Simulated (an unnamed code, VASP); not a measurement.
**Na2Zr: VASP beside the unnamed code**

File INCAR:

```
SYSTEM = Na2Zr
ALGO     = Fast           ! electronic algorithm
EDIFF    = 1E-6           ! SCF threshold, eV
EDIFFG   = -0.04          ! ionic threshold
ENCUT    = 600            ! plane-wave cutoff, eV
GGA      = PE             ! functional
IBRION   = 2              ! ionic algorithm
ISIF     = 3              ! what is computed and relaxed
ISMEAR   = 0              ! smearing method
LASPH    = .True.         ! aspherical terms in the spheres
LCHARG   = .False.        ! write CHGCAR
LREAL    = .False.        ! projectors in reciprocal space
LWAVE    = .False.        ! write WAVECAR
NELM     = 60             ! most SCF steps
NSW      = 90             ! ionic steps
PREC     = Accurate       ! precision mode
SIGMA    = 0.1            ! smearing width, eV
```

The input KPOINTS:

```
k-points
0
Gamma
  6 6 6
  0 0 0
```

Contents of POSCAR:

```
Na2Zr
1.0
    0.0000000000      3.0448411002      3.0448411002
    3.0448411002      0.0000000000      3.0448411002
    3.0448411002      3.0448411002      0.0000000000
Na Zr
2 1
Direct
    0.2500000000      0.2500000000      0.2500000000
    0.7500000000      0.7500000000      0.7500000000
    0.0000000000      0.0000000000      0.0000000000
```

Input for the unnamed code:

```yaml
crystal:
  lattice:
    - [0.0, 3.0448411002, 3.0448411002]
    - [3.0448411002, 0.0, 3.0448411002]
    - [3.0448411002, 3.0448411002, 0.0]
  atoms:
    - { symbol: Na, position: [0.25, 0.25, 0.25] }
    - { symbol: Na, position: [0.75, 0.75, 0.75] }
    - { symbol: Zr, position: [0.0, 0.0, 0.0] }
basis:
  ecutwfc: 420
kpoints:
  mp_grid: { grid: [6, 6, 6] }
hamiltonian:
  xc: pbe
scf:
  occupations: { method: gaussian, width: 0.1 }
  lower_state_search: "off"
output:
  forces: true
  stress: true
  eigenvalues: true
relax:
  adjacent_minimum: "off"
  f_tol: 0.04
  max_steps: 70
  cell: { stress_tol: 0.4 }
```

Alike in both runs: task relaxation of cell and atoms; functional PBE; k mesh 6 × 6 × 6; occupations gaussian, width 0.1 eV; no spin polarisation.

|  | VASP | unnamed code |
| --- | --- | --- |
| version | VASP 6.6.1 | unnamed code |
| potentials or method | VASP PAW PBE potentials, release 64 (Na_pv, Zr_sv), cutoff 600 eV | scalar-relativistic, plane waves, PAW |
| valence electrons in the cell | 26 | 30 |

The unnamed code gave:

| Item | Value |
| --- | --- |
| gap on the k mesh at the Fermi level, each at its own relaxed structure (eV) | none |
| relaxed volume (Å³/atom) | 35.65 |
| relaxed length of the cell vector where the two differ most in proportion (Å) | 5.328 |

Q: Estimate VASP's values.

A: gap on the k mesh at the Fermi level, each at its own relaxed structure (eV): none; relaxed volume (Å³/atom): 35.81; relaxed length of the cell vector where the two differ most in proportion (Å): 5.336.

A gap of «none» marks a metal or a gap that the smearing closes. VASP's potentials hold 26 valence electrons a cell and the unnamed code's 30, so a difference there can come from the potentials and not from the codes.

Noted on VASP's run: the volume moved by over 15 %.

How long it took:

- unnamed code: 12 s of wall time on 1 thread of an Arm Neoverse V2, started by `dft run input.yaml --threads 1 --pin off --max-ram 2560MiB --backend cpu --events-out ev --progress --plain --runs-dir out`.

Each time is that of a single run on a shared host, so it is rough. The unnamed code's time covers its whole relaxation, of 9 steps. The unnamed code was a development build. These times show the scale of the cost.
